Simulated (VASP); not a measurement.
Wanted: the native input for a VASP 6.6.1 run.

```yaml
Task: single point
Functional: r2SCAN
Potentials_or_basis: VASP PAW PBE potentials, release 64 (Sn_d, O)
Cutoff: 520 eV
k_mesh: 12 × 12 × 1
Occupations: gaussian, width 0.01 eV
Spin: no spin polarisation
Dipole_correction: yes
Further_INCAR_settings: ALGO = Normal; EDIFF = 1e-07; NBANDS = 20
```

The system is SnO2, a slab with vacuum.

```
Sn O
1.0
     3.00086    0.00000    0.00000
    -1.50043    2.65186    0.00000
     0.00000    0.00000   28.88642
Sn O
1 2
Direct
  0.33454 0.66907 0.31157
  0.66607 0.33213 0.35349
  0.66607 0.33213 0.26964
```

This cell differs from its parent crystal: uniaxial x strain -2.0%.

The input as run:

POSCAR

```
SnO2
1.0
    3.0008566261      0.0000000000      0.0000000000
   -1.5004283130      2.6518551748      0.0000000000
    0.0000000000      0.0000000000     28.8864204808
Sn O
1 2
Direct
    0.3345361854      0.6690723708      0.3115650832
    0.6660652406      0.3321304813      0.3534883141
    0.6660652406      0.3321304813      0.2696418523
```

INCAR.step1

```
SYSTEM = SnO2
PREC = Accurate
ENCUT = 520
ISMEAR = 0
SIGMA = 0.01
LREAL = .FALSE.
LASPH = .TRUE.
NELM = 80
LDIPOL = .TRUE.
IDIPOL = 3
DIPOL = 0.5 0.5 0.312
NBANDS = 20
GGA = PE
ALGO = Normal
EDIFF = 1E-4
LWAVE = .TRUE.
LCHARG = .FALSE.
```

INCAR.step2

```
SYSTEM = SnO2
PREC = Accurate
ENCUT = 520
EDIFF = 1E-7
ISMEAR = 0
SIGMA = 0.01
LREAL = .FALSE.
LASPH = .TRUE.
NELM = 80
ALGO = Normal
ISIF = 2
LWAVE = .FALSE.
LCHARG = .TRUE.
LDIPOL = .TRUE.
IDIPOL = 3
DIPOL = 0.5 0.5 0.312
METAGGA = R2SCAN
LMIXTAU = .TRUE.
LELF = .TRUE.
LVHAR = .TRUE.
LVACPOTAV = .TRUE.
NBANDS = 20
ISTART = 1
```

KPOINTS

```
Automatic mesh
0
G
  12 12 1
  0 0 0
```

Potentials or basis: VASP PAW PBE potentials, release 64 (Sn_d, O).

Command:

```sh
$ cat potpaw_PBE.64/Sn_d/POTCAR potpaw_PBE.64/O/POTCAR > POTCAR
$ cp INCAR.step1 INCAR
$ mpirun -np 1 vasp_std > vasp.out
$ cp INCAR.step2 INCAR
$ mpirun -np 1 vasp_std > vasp.out
```

Results of the run:

```
Largest force                          : 0.117 eV/Å
Band gap on the k mesh                 : 1.17 eV (least direct gap 1.94 eV)
Ionisation potential of the upper face : 8.94 eV
```

Caveat: the cell differs from its parent crystal (uniaxial x strain -2.0%); the PAW data sets were made with another functional, which shifts forces and pressure a little; spin-orbit coupling is left out, which moves the levels of the heavy elements.

Run time: 52 min on 1 thread of Intel Xeon 8259CL, with other jobs on the host, peak memory 0.46 GiB.
